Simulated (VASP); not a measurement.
Wanted: the native input for a VASP 6.6.1 run.

```
Task                   : single point
Functional             : r2SCAN
Potentials or basis    : VASP PAW PBE potentials, release 64 (Cs_sv, Pb_d, Br)
Cutoff                 : 550 eV
k mesh                 : 1 × 1 × 1
Occupations            : fermi-dirac, width 0.05 eV
Spin                   : no spin polarisation
Dipole correction      : no
Further INCAR settings : LREAL = Auto; ALGO = Normal; EDIFF = 1e-06; NBANDS = 202
```

CsPbBr3:

```
CELL_PARAMETERS angstrom
11.76333 0.00000 0.00000
0.00000 11.76333 0.00000
0.00000 0.00000 11.76333
ATOMIC_POSITIONS crystal
Cs 0.00000 0.00000 0.00000
Cs 0.00000 0.00000 0.50000
Cs 0.00000 0.50000 0.00000
Cs 0.00000 0.50000 0.50000
Cs 0.50000 0.00000 0.00000
Cs 0.50000 0.00000 0.50000
Cs 0.50000 0.50000 0.00000
Cs 0.50000 0.50000 0.50000
Pb 0.25000 0.25000 0.25000
Pb 0.25000 0.25000 0.75000
Pb 0.25000 0.75000 0.25000
Pb 0.25000 0.75000 0.75000
Pb 0.75000 0.25000 0.25000
Pb 0.75000 0.25000 0.75000
Pb 0.75000 0.75000 0.25000
Pb 0.75000 0.75000 0.75000
Br 0.25000 0.25000 0.00000
Br 0.25000 0.25000 0.50000
Br 0.25000 0.75000 0.00000
Br 0.25000 0.75000 0.50000
Br 0.75000 0.25000 0.00000
Br 0.75000 0.25000 0.50000
Br 0.75000 0.75000 0.00000
Br 0.75000 0.75000 0.50000
Br 0.00000 0.25000 0.25000
Br 0.00000 0.25000 0.75000
Br 0.00000 0.75000 0.25000
Br 0.00000 0.75000 0.75000
Br 0.50000 0.25000 0.25000
Br 0.50000 0.25000 0.75000
Br 0.50000 0.75000 0.25000
Br 0.50000 0.75000 0.75000
Br 0.25000 0.00000 0.25000
Br 0.25000 0.00000 0.75000
Br 0.25000 0.50000 0.25000
Br 0.25000 0.50000 0.75000
Br 0.75000 0.00000 0.25000
Br 0.75000 0.00000 0.75000
Br 0.75000 0.50000 0.25000
Br 0.75000 0.50000 0.75000
```

One way to write it, as run:

POSCAR

```
CsPbBr3
1.0
   11.7633300000      0.0000000000      0.0000000000
    0.0000000000     11.7633300000      0.0000000000
    0.0000000000      0.0000000000     11.7633300000
Cs Pb Br
8 8 24
Direct
    0.0000000000      0.0000000000      0.0000000000
    0.0000000000      0.0000000000      0.5000000000
    0.0000000000      0.5000000000      0.0000000000
    0.0000000000      0.5000000000      0.5000000000
    0.5000000000      0.0000000000      0.0000000000
    0.5000000000      0.0000000000      0.5000000000
    0.5000000000      0.5000000000      0.0000000000
    0.5000000000      0.5000000000      0.5000000000
    0.2500000000      0.2500000000      0.2500000000
    0.2500000000      0.2500000000      0.7500000000
    0.2500000000      0.7500000000      0.2500000000
    0.2500000000      0.7500000000      0.7500000000
    0.7500000000      0.2500000000      0.2500000000
    0.7500000000      0.2500000000      0.7500000000
    0.7500000000      0.7500000000      0.2500000000
    0.7500000000      0.7500000000      0.7500000000
    0.2500000000      0.2500000000      0.0000000000
    0.2500000000      0.2500000000      0.5000000000
    0.2500000000      0.7500000000      0.0000000000
    0.2500000000      0.7500000000      0.5000000000
    0.7500000000      0.2500000000      0.0000000000
    0.7500000000      0.2500000000      0.5000000000
    0.7500000000      0.7500000000      0.0000000000
    0.7500000000      0.7500000000      0.5000000000
    0.0000000000      0.2500000000      0.2500000000
    0.0000000000      0.2500000000      0.7500000000
    0.0000000000      0.7500000000      0.2500000000
    0.0000000000      0.7500000000      0.7500000000
    0.5000000000      0.2500000000      0.2500000000
    0.5000000000      0.2500000000      0.7500000000
    0.5000000000      0.7500000000      0.2500000000
    0.5000000000      0.7500000000      0.7500000000
    0.2500000000      0.0000000000      0.2500000000
    0.2500000000      0.0000000000      0.7500000000
    0.2500000000      0.5000000000      0.2500000000
    0.2500000000      0.5000000000      0.7500000000
    0.7500000000      0.0000000000      0.2500000000
    0.7500000000      0.0000000000      0.7500000000
    0.7500000000      0.5000000000      0.2500000000
    0.7500000000      0.5000000000      0.7500000000
```

INCAR.step1

```
PREC     = Accurate       # precision mode
ENCUT    = 550            # plane-wave cutoff, eV
ISMEAR   = -1             # smearing method
SIGMA    = 0.05           # smearing width, eV
LREAL    = Auto         
LASPH    = T              # aspherical terms in the spheres
NELM     = 120            # most SCF steps
NBANDS   = 202            # bands
GGA      = PE             # functional
ALGO     = Normal         # electronic algorithm
EDIFF    = 1E-5           # SCF threshold, eV
LWAVE    = T              # write WAVECAR
LCHARG   = F              # write CHGCAR
GGA_COMPAT= F
```

INCAR.step2

```
PREC     = Accurate       # precision mode
ENCUT    = 550            # plane-wave cutoff, eV
EDIFF    = 1E-6           # SCF threshold, eV
ISMEAR   = -1             # smearing method
SIGMA    = 0.05           # smearing width, eV
LREAL    = Auto         
LASPH    = T              # aspherical terms in the spheres
NELM     = 120            # most SCF steps
ALGO     = Normal         # electronic algorithm
ISIF     = 2              # what is computed and relaxed
LWAVE    = F              # write WAVECAR
LCHARG   = F              # write CHGCAR
METAGGA  = R2SCAN         # meta-GGA
LMIXTAU  = T            
NBANDS   = 202            # bands
ISTART   = 1            
GGA_COMPAT= F
```

KPOINTS

```
Automatic mesh
0
Gamma
  1 1 1
```

Potentials or basis: VASP PAW PBE potentials, release 64 (Cs_sv, Pb_d, Br).

Launch:

```sh
$ cat potpaw_PBE.64/Cs_sv/POTCAR potpaw_PBE.64/Pb_d/POTCAR potpaw_PBE.64/Br/POTCAR > POTCAR
$ cp INCAR.step1 INCAR
$ mpirun -np 1 vasp_gam > vasp.out
$ cp INCAR.step2 INCAR
$ mpirun -np 1 vasp_gam > vasp.out
```

Results of the run:

```
Pressure               : 2.0 GPa
Band gap on the k mesh : 1.91 eV
```

Caveat: the k points lie up to 0.53 Å⁻¹ apart; the PAW data sets were made with another functional, which shifts forces and pressure a little; spin-orbit coupling is left out, which moves the levels of the heavy elements; an odd mesh through Γ misses points on the zone boundary, where band edges can lie.

It took 37 min on 1 thread of Oxide Virtual Turin-like Processor (shared host), peak memory 1.5 GiB.
